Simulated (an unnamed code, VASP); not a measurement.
**MgO: VASP beside the unnamed code**

Contents of INCAR:

```
PREC = Accurate ; ENCUT = 520
EDIFF = 1E-6 ; ISMEAR = 0
SIGMA = 0.02 ; LREAL = F
LASPH = T ; NELM = 120
ALGO = Normal ; ISIF = 2
LWAVE = F ; LCHARG = F
LDIPOL = T ; IDIPOL = 3
DIPOL = 0.5 0.5 0.500 ; NBANDS = 11
GGA_COMPAT = F ; NELMDL = -8
```

Contents of KPOINTS:

```
Automatic mesh
0
Gamma
  9 9 1
```

The input POSCAR:

```
MgO
1.0
    3.0830000000      0.0000000000      0.0000000000
   -1.5415000000      2.6699563199      0.0000000000
    0.0000000000      0.0000000000     28.0000000000
Mg O
1 1
Direct
    0.3333333333      0.6666666667      0.5178571429
    0.6666666667      0.3333333333      0.4821428571
```

Input for the unnamed code:

```yaml
crystal:
  lattice:
    - [3.083, 0.0, 0.0]
    - [-1.5415, 2.6699563199, 0.0]
    - [0.0, 0.0, 28.0]
  atoms:
    - { symbol: Mg, position: [0.3333333333, 0.6666666667, 0.5178571429] }
    - { symbol: O, position: [0.6666666667, 0.3333333333, 0.4821428571] }
  periodic: [true, true, false]
basis:
  ecutwfc: 420
kpoints:
  mp_grid: { grid: [9, 9, 1] }
hamiltonian:
  xc: lda
scf:
  occupations: { method: gaussian, width: 0.02 }
output:
  forces: true
  stress: true
  eigenvalues: true
```

Alike in both runs: task single point; functional LDA; k mesh 9 × 9 × 1; occupations gaussian, width 0.02 eV; no spin polarisation.

|  | VASP | unnamed code |
| --- | --- | --- |
| version | VASP 6.6.1 | unnamed code |
| potentials or method | VASP PAW LDA potentials, release 64 (Mg, O), cutoff 520 eV | scalar-relativistic, plane waves, PAW |
| valence electrons in the cell | 8 | 16 |

The unnamed code gave:

- gap on the k mesh at the Fermi level (eV): none
- rms of the force components (eV/Å): 2.659

Q: Which values does VASP return?

A: gap on the k mesh at the Fermi level (eV): none; rms of the force components (eV/Å): 2.662.

LDA's correlation is that of Perdew and Zunger in VASP and of Perdew and Wang (1992) in the unnamed code. Atom by atom the forces differ by 0.002 eV/Å (rms over components). A gap of «none» marks a metal or a gap that the smearing closes. VASP's potentials hold 8 valence electrons a cell and the unnamed code's 16, so a difference there can come from the potentials and not from the codes.

Time and hardware:

|  | VASP | unnamed code |
| --- | --- | --- |
| wall time | not given | 0.71 s |
| run on | 1 core | 4 threads |
| processor | Intel Xeon 6975P-C (Granite Rapids) | Intel Xeon 6975P-C (Granite Rapids) |
| launch command | `mpirun -np 1 vasp_std > vasp.out` | `dft run input.yaml --threads 4 --pin off --max-ram 12288MiB --backend cpu --events-out ev --progress --plain --runs-dir out` |

Each run was timed once on a host shared with other jobs, which can slow it. A time includes anything else that the run computed. The unnamed code was a development build.
